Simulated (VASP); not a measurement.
# GaN in VASP: notebook, part 2 of 2

VASP 6.6.1.

**3. Single point, LDA**

This run uses another cell than the first one.

INCAR

```
PREC     = Accurate       # precision mode
ENCUT    = 520            # plane-wave cutoff, eV
EDIFF    = 1E-6           # SCF threshold, eV
ISMEAR   = 0              # smearing method
SIGMA    = 0.02           # smearing width, eV
LREAL    = F              # projectors in reciprocal space
LASPH    = T              # aspherical terms in the spheres
NELM     = 120            # most SCF steps
ALGO     = Normal         # electronic algorithm
ISIF     = 2              # what is computed and relaxed
LWAVE    = F              # write WAVECAR
LCHARG   = F              # write CHGCAR
LDIPOL   = T            
IDIPOL   = 3            
DIPOL    = 0.5 0.5 0.500
GGA      = CA             # functional
NBANDS   = 16             # bands
GGA_COMPAT= F            
NELMDL   = -8
```

KPOINTS

```
regular mesh
0
Gamma
  12 12 1
```

POSCAR

```
GaN
1.0
    2.9170000000      0.0000000000      0.0000000000
   -1.4585000000      2.5261961029      0.0000000000
    0.0000000000      0.0000000000     28.0000000000
Ga N
1 1
Direct
    0.3333333333      0.6666666667      0.5025535714
    0.6666666667      0.3333333333      0.4974464286
```

Potentials or basis: VASP PAW LDA potentials, release 64 (Ga_d, N).

Launch:

```
> cat potpaw_LDA.64/Ga_d/POTCAR potpaw_LDA.64/N/POTCAR > POTCAR
> mpirun -np 1 vasp_std > vasp.out
```

OUTCAR:

```text
PREC = Accurate
   ENCUT = 520
   EDIFF = 1E-6
   ISMEAR = 0
   LREAL = F
   LASPH = T
   NELM = 120
   ISIF = 2
   GGA = CA
   NELMDL = -8

 ion  position               nearest neighbor table
   1  0.333  0.667  0.503-   2 1.69   2 1.69   2 1.69
   2  0.667  0.333  0.497-   1 1.69   1 1.69   1 1.69

  LATTYP: Found a hexagonal cell.
 ALAT       =     2.9170000000
 C/A-ratio  =     9.5989029825

  Lattice vectors:

 A1 = (   2.9170000000,   0.0000000000,   0.0000000000)
 A2 = (  -1.4585000000,   2.5261961029,   0.0000000000)
 A3 = (   0.0000000000,   0.0000000000,  28.0000000000)

Analysis of symmetry for initial positions (statically):
=====================================================================
 Subroutine PRICEL returns:
 Original cell was already a primitive cell.

 Routine SETGRP: Setting up the symmetry group for a
 hexagonal supercell.

 Subroutine GETGRP returns: Found  6 space group operations
 (whereof  6 operations were pure point group operations)
 out of a pool of 24 trial point group operations.

The static configuration has the point symmetry C_3v.

Analysis of symmetry for dynamics (positions and initial velocities):
=====================================================================
 Subroutine PRICEL returns:
 Original cell was already a primitive cell.

 Routine SETGRP: Setting up the symmetry group for a
 hexagonal supercell.

 Subroutine GETGRP returns: Found  6 space group operations
 (whereof  6 operations were pure point group operations)
 out of a pool of 24 trial point group operations.

The dynamic configuration has the point symmetry C_3v.

 Subroutine INISYM returns: Found  6 space group operations
 (whereof  6 operations are pure point group operations),
 and found     1 'primitive' translations

----------------------------------------------------------------------------------------

                                     Primitive cell

  volume of cell :     206.3296

[... 107 lines left out ...]
   GGA     = CA    functional components
   LHFCALC =     F    Hartree Fock is set to
   AEXX    =    0.0000 exact exchange contribution
   IVDW    =     0    specifies the selected vdW correction
   LEPSILON=     F    determine dielectric tensor
   LRPA    =     F    only Hartree local field effects (RPA)
 non-spin polarized calculation
 Gauss-broadening in eV      SIGMA  =   0.02
  energy-cutoff  :      520.00
  volume of cell :      206.33
 maximum number of plane-waves:      5697
 NGX is ok and might be reduce to    24
   NGX = 11   NGY = 11   NGZ =105

 number of electron      18.0000000 magnetization

 dipolmoment           0.000000      0.000000     -0.042453 electrons x Angstroem

 Free energy of the ion-electron system (eV)
  ---------------------------------------------------
  ext. energy  EPLUGINS =         0.00000000
  ---------------------------------------------------
  free energy    TOTEN  =       -12.02947493 eV

  energy without entropy =      -12.02947493  energy(sigma->0) =      -12.02947493

 E-fermi :  -3.6428     XC(G=0):  -1.7402

 val. band max:       -3.8107083722   @ k =   0.0000   0.0000   0.0000
 cond. band min:      -1.3180132068   @ k =   0.0000   0.0000   0.0000
 fundamental gap:      2.4926951654
 Fermi energy:        -3.6428199729

 k-point     1 :       0.0000    0.0000    0.0000
  band No.  band energies     occupation
      1     -20.9721      2.00000
      2     -17.8673      2.00000
      3     -17.8673      2.00000
      4     -17.0780      2.00000
      5     -17.0780      2.00000
      6     -16.4657      2.00000
[... 338 lines left out ...]
      3     -17.3361      2.00000
      4     -17.2638      2.00000
      5     -17.1526      2.00000
      6     -14.3707      2.00000
[... 8 lines left out ...]
     15       8.3340      0.00000
     16       8.4765      0.00000

------------------------ aborting loop because EDIFF is reached ----------------------------------------

 vacuum level on the upper side and lower side of the slab       (xc-potential included)        -0.519         0.503

  FORCE on cell =-STRESS in cart. coord.  units (eV):
  Direction    XX          YY          ZZ          XY          YZ          ZX
  --------------------------------------------------------------------------------------
  -------------------------------------------------------------------------------------
  Total       11.9390549     11.9390549     -0.0228238      0.0000000      0.0000000      0.0000000
  in kB       92.7083836     92.7083836     -0.1772295      0.0000000      0.0000000      0.0000000
  external PRESSURE =      61.7465125 kB  Pullay stress =       0.0000000 kB

 VOLUME and BASIS-vectors are now :
 -----------------------------------------------------------------------------
  energy-cutoff  :      520.00
  volume of cell :      206.33
      direct lattice vectors                 reciprocal lattice vectors
     2.917000000  0.000000000  0.000000000     0.342817964  0.197926044  0.000000000
    -1.458500000  2.526196103  0.000000000     0.000000000  0.395852087  0.000000000
     0.000000000  0.000000000 28.000000000     0.000000000  0.000000000  0.035714286

 POSITION                                       TOTAL-FORCE (eV/Angst)
 -----------------------------------------------------------------------------------
     -0.00000      1.68413     14.07150         0.000000      0.000000     -0.054862
      1.45850      0.84207     13.92850        -0.000000     -0.000000      0.054862
 -----------------------------------------------------------------------------------
    total drift:                                0.000000     -0.000000      0.000126

  FREE ENERGIE OF THE ION-ELECTRON SYSTEM (eV)
  ---------------------------------------------------
  free  energy   TOTEN  =       -12.0294749284 eV

  energy  without entropy=      -12.0294749284  energy(sigma->0) =      -12.02947493

 vacuum level on the upper side and lower side of the slab         0.564         1.607
```

OSZICAR:

```text
N       E                     dE             d eps       ncg     rms          rms(c)
DAV:   1     0.119567016765E+03    0.11957E+03   -0.79238E+03   672   0.918E+02
DAV:   2     0.256792161731E+01   -0.11700E+03   -0.10545E+03   800   0.209E+02
DAV:   3    -0.152929794174E+02   -0.17861E+02   -0.17717E+02   712   0.881E+01
[... 19 lines left out ...]
DAV:  23    -0.120294620731E+02   -0.31724E-04   -0.16910E-06   632   0.950E-03    0.280E-03
DAV:  24    -0.120294683103E+02   -0.62372E-05   -0.19730E-07   560   0.314E-03    0.159E-03
DAV:  25    -0.120294733958E+02   -0.50855E-05   -0.35742E-07   568   0.105E-02    0.289E-04
DAV:  26    -0.120294745039E+02   -0.11081E-05   -0.32977E-07   600   0.654E-03    0.119E-03
DAV:  27    -0.120294749284E+02   -0.42453E-06   -0.10122E-07   584   0.478E-03
   1 F= -.12029475E+02 E0= -.12029475E+02  d E =-.390756E-34
```

stdout:

```text
POSCAR found type information on POSCAR GaN
 POSCAR found :  2 types and       2 ions
 scaLAPACK will be used
 LDA part: xc-table for (Slater(with rela. corr.)+CA(PZ))
 , standard interpolation
 POSCAR, INCAR and KPOINTS ok, starting setup
 FFT: planning ... GRIDC
 FFT: planning ... GRID_SOFT
 FFT: planning ... GRID
 WAVECAR not read
 entering main loop
```

Wall time 2.3 min (1 thread of Intel Xeon 8481C, shared host); peak memory 0.29 GiB.

Results:

* Free energy: -12.0295 eV
* Largest force: 0.055 eV/Å
* Band gap on the k mesh: 2.49 eV

Forces on the atoms (eV/Å):
```
Ga   0.000  0.000 -0.055
N    0.000  0.000  0.055
```

**4. Single point, LDA**

This run uses another cell than the first one.

INCAR

```
SYSTEM = GaN
PREC = Accurate
ENCUT = 520
EDIFF = 1E-6
ISMEAR = 0
SIGMA = 0.02
LREAL = .False.
LASPH = .True.
NELM = 120
ALGO = Normal
ISIF = 2
LWAVE = .False.
LCHARG = .False.
LDIPOL = .True.
IDIPOL = 3
DIPOL = 0.5 0.5 0.500
NBANDS = 16
GGA_COMPAT = .False.
NELMDL = -8
```

KPOINTS

```
Automatic mesh
0
Gamma
  12 12 1
  0 0 0
```

POSCAR

```
GaN
1.0
    3.0390000000      0.0000000000      0.0000000000
   -1.5195000000      2.6318512021      0.0000000000
    0.0000000000      0.0000000000     28.0000000000
Ga N
1 1
Direct
    0.3333333333      0.6666666667      0.5178571429
    0.6666666667      0.3333333333      0.4821428571
```

Launch:

```
> cat potpaw_LDA.64/Ga_d/POTCAR potpaw_LDA.64/N/POTCAR > POTCAR
> mpirun -np 1 vasp_std > vasp.out
```

Wall time 96 s (1 thread of Intel Xeon 8481C, shared host); peak memory 0.29 GiB.

The run converged. Its results:

* Free energy: -10.4865 eV
* Largest force: 4.999 eV/Å
* Band gap on the k mesh: zero (bands 9 and 10 overlap by 0.24 eV)

Forces in eV/Å, atoms in the order of the input:
```
Ga   0.000  0.000 -4.999
N    0.000  0.000  4.999
```

Levels at points of the mesh, in eV from the Fermi level:
```tsv
k point	band 7	band 8	band 9	band 10	band 11	band 12
(0.00, 0.00, 0.00)	-5.57	-0.26	0.25	0.25	2.90	3.72
(0.50, 0.00, 0.00)	-5.82	-2.17	-1.01	0.61	3.38	7.46
```

**5. The runs side by side**

| cell | gap on the mesh (eV) | largest force (eV/Å) |
| --- | --- | --- |
| a = 3.282, b = 3.282, c = 28.000 Å, angles 90.0, 90.0, 120.0°, 2 atoms, atomic positions A | 1.72 | 0.66 |
| a = 2.917, b = 2.917, c = 28.000 Å, angles 90.0, 90.0, 120.0°, 2 atoms, atomic positions A | 2.49 | 0.05 |
| a = 3.039, b = 3.039, c = 28.000 Å, angles 90.0, 90.0, 120.0°, 2 atoms, atomic positions B | none | 5.00 |

Alike in all rows: task single point; level LDA; potentials or basis VASP PAW LDA potentials, release 64 (Ga_d, N); no spin polarisation; k mesh 12 × 12 × 1; cutoff (eV) 520; smearing gaussian 0.02 eV.

Total energies depend on the potentials used, so only differences within one code and one set of settings carry meaning.

The gap in the log of VASP goes by the Fermi energy; the results here count the filled bands.